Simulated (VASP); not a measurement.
Input of a VASP 6.6.1 run:

Contents of POSCAR:

```
SiC
1.0
    4.3562899640      0.0000000000      0.0000000000
    0.0000000000     -4.3562899640      0.0000000000
    0.0000000000      0.0000000000     -4.3562899640
Si C
4 4
Direct
   -0.0106026049     -0.0106026049     -0.0106026049
    0.5000000000      0.5000000000      0.0000000000
    0.5000000000      0.0000000000      0.5000000000
    0.0000000000      0.5000000000      0.5000000000
    0.7500000000      0.7500000000      0.7500000000
    0.2500000000      0.2500000000      0.7500000000
    0.2500000000      0.7500000000      0.2500000000
    0.7500000000      0.2500000000      0.2500000000
```

Contents of INCAR.step1:

```
SYSTEM = SiC
PREC = Accurate
ENCUT = 520
ISMEAR = 0
SIGMA = 0.05
LREAL = .FALSE.
LASPH = .TRUE.
NELM = 80
NBANDS = 26
GGA = PE
ALGO = Normal
EDIFF = 1E-4
LWAVE = .TRUE.
LCHARG = .FALSE.
```

The input INCAR.step2:

```
SYSTEM = SiC
PREC = Accurate
ENCUT = 520
EDIFF = 1E-6
ISMEAR = 0
SIGMA = 0.05
LREAL = .FALSE.
LASPH = .TRUE.
NELM = 80
ALGO = Normal
ISIF = 2
LWAVE = .FALSE.
LCHARG = .TRUE.
METAGGA = R2SCAN
LMIXTAU = .TRUE.
LELF = .TRUE.
LVHAR = .TRUE.
NBANDS = 26
ISTART = 1
```

The input KPOINTS:

```
regular mesh
0
G
  6 6 6
  0 0 0
```

Potentials or basis: VASP PAW PBE potentials, release 64 (Si, C).

Launch:

```sh
$ cat potpaw_PBE.64/Si/POTCAR potpaw_PBE.64/C/POTCAR > POTCAR
$ cp INCAR.step1 INCAR
$ mpirun -np 1 vasp_std > vasp.out
$ cp INCAR.step2 INCAR
$ mpirun -np 1 vasp_std > vasp.out
```

(1) What does it give for the pressure?

(2) What does it give for the band gap on the k mesh?

## Answers

(1) 0.1 GPa.

(2) 1.54 eV.

Caveat: the cell differs from its parent crystal (atom 1 (Si) moved +0.080 Å towards its neighbour atom 5 (C) at 1.886 Å); the PAW data sets were made with another functional, which shifts forces and pressure a little.

Run time: the r2SCAN single point behind this (8 atoms in its input) needed 59 s (wall time) on one MPI rank of Intel Xeon 6975P-C (Granite Rapids). The host was shared with other jobs.
